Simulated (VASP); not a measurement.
# CoW3 (Pmm2) in VASP: further runs

Runs on CoW3. Level: PBEsol. Tasks: single point.

Program: VASP 6.6.1. These are calculated values, not measurements. Logs are shortened: lines on timing, memory, paths and dates and some standing lists are left out, and cuts for length are marked.

### 1 The cell of the first run

The structure is orthorhombic, space group Pmm2 (No. 25). Conventional cell: a = 3.858 Å, b = 3.858 Å, c = 3.858 Å, α = 90.00°, β = 90.00°, γ = 90.00°. Co (site symmetry mm2) has 12 W at 2.64 to 2.81 Å within 3.5 Å. W (site symmetry mm2) has 4 Co at 2.64 to 2.81 Å and 8 W at 2.64 to 2.81 Å within 3.5 Å. W (site symmetry mm2) has 4 Co at 2.73 Å and 8 W at 2.73 Å within 3.6 Å. W (site symmetry mm2) has 8 W at 2.64 to 2.81 Å and 4 Co at 2.73 Å within 3.5 Å.

### 2 Single point, PBEsol (atom 2 (W) moved -0.120 Å along Cartesian [0 0 1])

File INCAR:

```
PREC     = Accurate       # precision mode
ENCUT    = 520            # plane-wave cutoff, eV
EDIFF    = 1E-6           # SCF threshold, eV
ISMEAR   = 0              # smearing method
SIGMA    = 0.15           # smearing width, eV
LREAL    = F              # projectors in reciprocal space
LASPH    = T              # aspherical terms in the spheres
NELM     = 100            # most SCF steps
ALGO     = Fast           # electronic algorithm
ISIF     = 2              # what is computed and relaxed
LWAVE    = F              # write WAVECAR
LCHARG   = T              # write CHGCAR
GGA      = PS             # functional
LELF     = T              # ELF
LVHAR    = T            
NBANDS   = 34             # bands
```

File KPOINTS:

```
regular mesh
0
Gamma
  12 12 12
```

File POSCAR:

```
CoW3
1.0
    3.8582449849      0.0000000000      0.0000000000
    0.0000000000      3.8582449849      0.0000000000
    0.0000000000      0.0000000000      3.8582449849
Co W
1 3
Direct
    0.0000000000      0.0000000000      0.0000000000
    0.0000000000      0.5000000000      0.4688977759
    0.5000000000      0.0000000000      0.5000000000
    0.5000000000      0.5000000000      0.0000000000
```

Potentials or basis: VASP PAW PBE potentials, release 64 (Co, W_sv).

Command:

```console
$ cat potpaw_PBE.64/Co/POTCAR potpaw_PBE.64/W_sv/POTCAR > POTCAR
$ mpirun -np 1 vasp_std > vasp.out
```

OUTCAR:

```text
PREC = Accurate
   ENCUT = 520
   EDIFF = 1E-6
   ISMEAR = 0
   LREAL = F
   LASPH = T
   NELM = 100
   ISIF = 2
   GGA = PS

 ion  position               nearest neighbor table
   1  0.000  0.000  0.000-   2 2.64   2 2.64   4 2.73   3 2.73   3 2.73   4 2.73   3 2.73   4 2.73
                             3 2.73   4 2.73   2 2.81   2 2.81
   2  0.000  0.500  0.469-   1 2.64   4 2.64   1 2.64   4 2.64   3 2.73   3 2.73   3 2.73   3 2.73
                             4 2.81   1 2.81   4 2.81   1 2.81
   3  0.500  0.000  0.500-   1 2.73   4 2.73   1 2.73   4 2.73   4 2.73   4 2.73   1 2.73   1 2.73
                             2 2.73   2 2.73   2 2.73   2 2.73
   4  0.500  0.500  0.000-   2 2.64   2 2.64   3 2.73   3 2.73   1 2.73   3 2.73   3 2.73   1 2.73
                             1 2.73   1 2.73   2 2.81   2 2.81

  LATTYP: Found a simple cubic cell.
 ALAT       =     3.8582449849

  Lattice vectors:

 A1 = (   3.8582449849,   0.0000000000,   0.0000000000)
 A2 = (   0.0000000000,   3.8582449849,   0.0000000000)
 A3 = (   0.0000000000,   0.0000000000,   3.8582449849)

Analysis of symmetry for initial positions (statically):
=====================================================================
 Subroutine PRICEL returns:
 Original cell was already a primitive cell.

 Routine SETGRP: Setting up the symmetry group for a
 simple cubic supercell.

 Subroutine GETGRP returns: Found  4 space group operations
 (whereof  4 operations were pure point group operations)
 out of a pool of 48 trial point group operations.

The static configuration has the point symmetry C_2v.

Analysis of symmetry for dynamics (positions and initial velocities):
=====================================================================
 Subroutine PRICEL returns:
 Original cell was already a primitive cell.

 Routine SETGRP: Setting up the symmetry group for a
 simple cubic supercell.

 Subroutine GETGRP returns: Found  4 space group operations
 (whereof  4 operations were pure point group operations)
 out of a pool of 48 trial point group operations.

The dynamic configuration has the point symmetry C_2v.

 Subroutine INISYM returns: Found  4 space group operations
 (whereof  4 operations are pure point group operations),
 and found     1 'primitive' translations

----------------------------------------------------------------------------------------

                                     Primitive cell

  volume of cell :      57.4340

  direct lattice vectors                    reciprocal lattice vectors
     3.858244985  0.000000000  0.000000000     0.259185201  0.000000000  0.000000000
     0.000000000  3.858244985  0.000000000     0.000000000  0.259185201  0.000000000
     0.000000000  0.000000000  3.858244985     0.000000000  0.000000000  0.259185201

  length of vectors
     3.858244985  3.858244985  3.858244985     0.259185201  0.259185201  0.259185201

  position of ions in fractional coordinates (direct lattice)
     0.000000000  0.000000000  0.000000000
     0.000000000  0.500000000  0.468897776
     0.500000000  0.000000000  0.500000000
     0.500000000  0.500000000  0.000000000

  ion indices of the primitive-cell ions
   primitive index   ion index
                 1           1
                 2           2
                 3           3
                 4           4

----------------------------------------------------------------------------------------

 KPOINTS: regular mesh

Automatic generation of k-mesh.
 Grid dimensions read from file:
 generate k-points for:   12   12   12

 Generating k-lattice:

  Cartesian coordinates                     Fractional coordinates (reciprocal lattice)
     0.021598767  0.000000000  0.000000000     0.083333333  0.000000000  0.000000000
     0.000000000  0.021598767  0.000000000     0.000000000  0.083333333  0.000000000
     0.000000000  0.000000000  0.021598767     0.000000000  0.000000000  0.083333333

  Length of vectors
     0.021598767  0.021598767  0.021598767

  Shift w.r.t. Gamma in fractional coordinates (k-lattice)
     0.000000000  0.000000000  0.000000000

 Subroutine IBZKPT returns following result:
 ===========================================

 Found    343 irreducible k-points:

 Following reciprocal coordinates:
            Coordinates               Weight
  0.000000  0.000000  0.000000      1.000000
  0.083333  0.000000  0.000000      2.000000
  0.000000  0.083333  0.000000      2.000000
  0.000000  0.000000  0.083333      2.000000
  0.166667  0.000000  0.000000      2.000000
  0.000000  0.166667  0.000000      2.000000
[... 16 lines left out ...]
  0.166667  0.083333  0.000000      4.000000
  0.000000  0.166667  0.083333      4.000000
 [... further k-points ...]
   k-points           NKPTS =    343   k-points in BZ     NKDIM =    343   number of bands    NBANDS=     34
   number of dos      NEDOS =    301   number of ions     NIONS =      4
   total plane-waves  NPLWV =  27000
   dimension x,y,z NGX =    30 NGY =   30 NGZ =   30
   dimension x,y,z NGXF=    60 NGYF=   60 NGZF=   60
   ions per type =               1   3
   NGX,Y,Z   is equivalent  to a cutoff of  12.93, 12.93, 12.93 a.u.
   NGXF,Y,Z  is equivalent  to a cutoff of  25.85, 25.85, 25.85 a.u.
 SYSTEM =  unknown system
   PREC   = accura    normal or accurate (medium, high low for compatibility)
   ISTART =      0    job   : 0-new  1-cont  2-samecut
   ICHARG =      2    charge: 1-file 2-atom 10-const
   ISPIN  =      1    spin polarized calculation?
   LNONCOLLINEAR =      F non collinear calculations
   LSORBIT =      F    spin-orbit coupling
   LASPH  =      T    aspherical Exc in radial PAW
   ENCUT  =  520.0 eV  38.22 Ry    6.18 a.u.   7.17  7.17  7.17*2*pi/ulx,y,z
   NELM   =    100;   NELMIN=  2; NELMDL= -5     # of ELM steps
   EDIFF  = 0.1E-05   stopping-criterion for ELM
   LREAL  =      F    real-space projection
   EDIFFG = 0.1E-04   stopping-criterion for IOM
   NSW    =      0    number of steps for IOM
   IBRION =     -1    ionic relax: 0-MD 1-quasi-New 2-CG
   NFREE  =      0    steps in history (QN), initial steepest desc. (CG)
   ISIF   =      2    stress and relaxation
   ISYM   =      2    0-nonsym 1-usesym 2-fastsym
   POTIM  = 0.5000    time-step for ionic-motion
   TEBEG  =    0.0;   TEEND  =   0.0 temperature during run
   PSTRESS=    0.0 pullay stress
   NELECT =      51.0000    total number of electrons
   NUPDOWN=      -1.0000    fix difference up-down
   EMIN   =  10.00;   EMAX   =-10.00  energy-range for DOS
   EFERMI =   0.00;   METHOD = LEGACY
   ISMEAR =     0;   SIGMA  =   0.15  broadening in eV -4-tet -1-fermi 0-gaus
   EFERMI_NEDOS =   21; number of points for ismear=-14 and -15
   IALGO  =     68    algorithm
   IMIX   =      4    mixing-type and parameters
     AMIX     =   0.40;   BMIX     =  1.00
     AMIX_MAG =   1.60;   BMIX_MAG =  1.00
  volume/ion in A,a.u.               =      14.36        96.90
  Fermi-wavevector in a.u.,A,eV,Ry     =   1.573530  2.973541 33.687989  2.475997
  Thomas-Fermi vector in A             =   2.674801
   LORBIT       =      0    0 simple, 1 ext, 2 COOP (PROOUT), +10 PAW based schemes
   GGA     = PS    functional components
   LHFCALC =     F    Hartree Fock is set to
   AEXX    =    0.0000 exact exchange contribution
   IVDW    =     0    specifies the selected vdW correction
   LEPSILON=     F    determine dielectric tensor
   LRPA    =     F    only Hartree local field effects (RPA)
 non-spin polarized calculation
 RMM-DIIS sequential band-by-band and
 Gauss-broadening in eV      SIGMA  =   0.15
  energy-cutoff  :      520.00
  volume of cell :       57.43
 maximum number of plane-waves:      1568
 NGX is ok and might be reduce to    30

 number of electron      51.0000020 magnetization

 Free energy of the ion-electron system (eV)
  ---------------------------------------------------
  ext. energy  EPLUGINS =         0.00000000
  ---------------------------------------------------
  free energy    TOTEN  =       -48.05624979 eV

  energy without entropy =      -48.00373155  energy(sigma->0) =      -48.02999067

 E-fermi :  10.8100     XC(G=0): -13.8075

 val. band max:       10.8094709338   @ k =   0.2500   0.2500   0.2500
 cond. band min:      10.8116484231   @ k =  -0.0833   0.1667   0.5000
 fundamental gap:      0.0021774892
 Fermi energy:        10.8100067646

 k-point     1 :       0.0000    0.0000    0.0000
  band No.  band energies     occupation
      1     -62.7760      2.00000
      2     -62.5937      2.00000
      3     -62.5719      2.00000
      4     -27.5445      2.00000
      5     -27.5337      2.00000
      6     -27.5302      2.00000
[... 26 lines left out ...]
     33      16.8997      0.00000
     34      17.5980      0.00000

 k-point     2 :       0.0833    0.0000    0.0000
  band No.  band energies     occupation
      1     -62.7731      2.00000
      2     -62.5946      2.00000
      3     -62.5738      2.00000
      4     -27.5367      2.00000
      5     -27.5229      2.00000
      6     -27.5118      2.00000
[... 26 lines left out ...]
     33      16.6956      0.00000
     34      17.6292      0.00000

 k-point     3 :       0.0000    0.0833    0.0000
  band No.  band energies     occupation
      1     -62.7730      2.00000
      2     -62.5966      2.00000
      3     -62.5719      2.00000
      4     -27.5339      2.00000
      5     -27.5230      2.00000
      6     -27.5135      2.00000
[... 26 lines left out ...]
     33      16.6676      0.00000
     34      17.5234      0.00000
[... 704 lines left out ...]
 k-point    23 :       0.1667    0.0833    0.0000
  band No.  band energies     occupation
      1     -62.7619      2.00000
      2     -62.6007      2.00000
      3     -62.5788      2.00000
      4     -27.5241      2.00000
      5     -27.4821      2.00000
      6     -27.4234      2.00000
[... 26 lines left out ...]
     33      15.9521      0.00000
     34      17.5756      0.00000

 k-point    24 :       0.0000    0.1667    0.0833
  band No.  band energies     occupation
      1     -62.7619      2.00000
      2     -62.6059      2.00000
      3     -62.5736      2.00000
      4     -27.5131      2.00000
      5     -27.4927      2.00000
      6     -27.4197      2.00000
[... 26 lines left out ...]
     33      15.9362      0.00000
     34      17.7269      0.00000

 [... further k-points ...]
[... 5 lines left out ...]
  --------------------------------------------------------------------------------------
  -------------------------------------------------------------------------------------
  Total        0.8180304      0.4699804      0.4664263      0.0000000      0.0000000      0.0000000
  in kB       22.8197361     13.1105491     13.0114048      0.0000000      0.0000000      0.0000000
  external PRESSURE =      16.3138967 kB  Pullay stress =       0.0000000 kB

 VOLUME and BASIS-vectors are now :
 -----------------------------------------------------------------------------
  energy-cutoff  :      520.00
  volume of cell :       57.43
      direct lattice vectors                 reciprocal lattice vectors
     3.858244985  0.000000000  0.000000000     0.259185201  0.000000000  0.000000000
     0.000000000  3.858244985  0.000000000     0.000000000  0.259185201  0.000000000
     0.000000000  0.000000000  3.858244985     0.000000000  0.000000000  0.259185201

 POSITION                                       TOTAL-FORCE (eV/Angst)
 -----------------------------------------------------------------------------------
      0.00000      0.00000      0.00000         0.000000      0.000000     -0.549267
      0.00000      1.92912      1.80912         0.000000      0.000000      1.643810
      1.92912      0.00000      1.92912         0.000000      0.000000      0.108486
      1.92912      1.92912      0.00000         0.000000      0.000000     -1.203029
 -----------------------------------------------------------------------------------
    total drift:                                0.000000      0.000000     -0.000167

  FREE ENERGIE OF THE ION-ELECTRON SYSTEM (eV)
  ---------------------------------------------------
  free  energy   TOTEN  =       -48.0562497882 eV

  energy  without entropy=      -48.0037315535  energy(sigma->0) =      -48.02999067
```

Run time: 9.6 min. Hardware: 1 thread of Intel Xeon 8259CL, shared host; peak memory 0.61 GiB.

What came out:

```yaml
Free_energy: -48.0562 eV
Pressure: 1.6 GPa
Largest_force: 1.644 eV/Å
Band_gap_on_the_k_mesh: zero (an odd number of electrons rules out a gap without spin polarisation)
```

Forces on the atoms (eV/Å):
```
Co   0.000  0.000 -0.549
W    0.000  0.000  1.644
W    0.000  0.000  0.108
W    0.000  0.000 -1.203
```

Levels at points of the mesh, in eV from the Fermi level:
```tsv
k point	band 22	band 23	band 24	band 25	band 26	band 27	band 28	band 29
(0.00, 0.00, 0.00)	-1.09	0.39	0.42	2.90	2.99	3.02	3.09	3.18
(0.50, 0.00, 0.00)	-1.96	-1.06	-0.07	0.31	0.31	0.61	1.04	1.65
(0.00, 0.50, 0.00)	-1.98	-1.06	0.07	0.25	0.26	0.63	0.98	1.92
(0.00, 0.00, 0.50)	-1.94	-1.14	0.05	0.25	0.25	0.69	1.00	1.86
(0.50, 0.50, 0.00)	-1.90	-1.85	-1.81	-0.99	0.30	0.59	1.02	1.06
(0.00, 0.50, 0.50)	-1.97	-1.93	-1.84	-0.99	0.50	0.65	0.99	1.01
(0.50, 0.00, 0.50)	-1.97	-1.88	-1.85	-0.96	0.55	0.58	1.00	1.06
(0.50, 0.50, 0.50)	-0.92	-0.85	-0.81	0.52	0.53	0.55	1.29	2.55
```

Caveat: the cell differs from its parent crystal (atom 2 (W) moved -0.120 Å along Cartesian [0 0 1]); the PAW data sets were made with another functional, which shifts forces and pressure a little; spin-orbit coupling is left out, which moves the levels of the heavy elements; the run has no spin polarisation.

(Continued in part 2 of 2.)
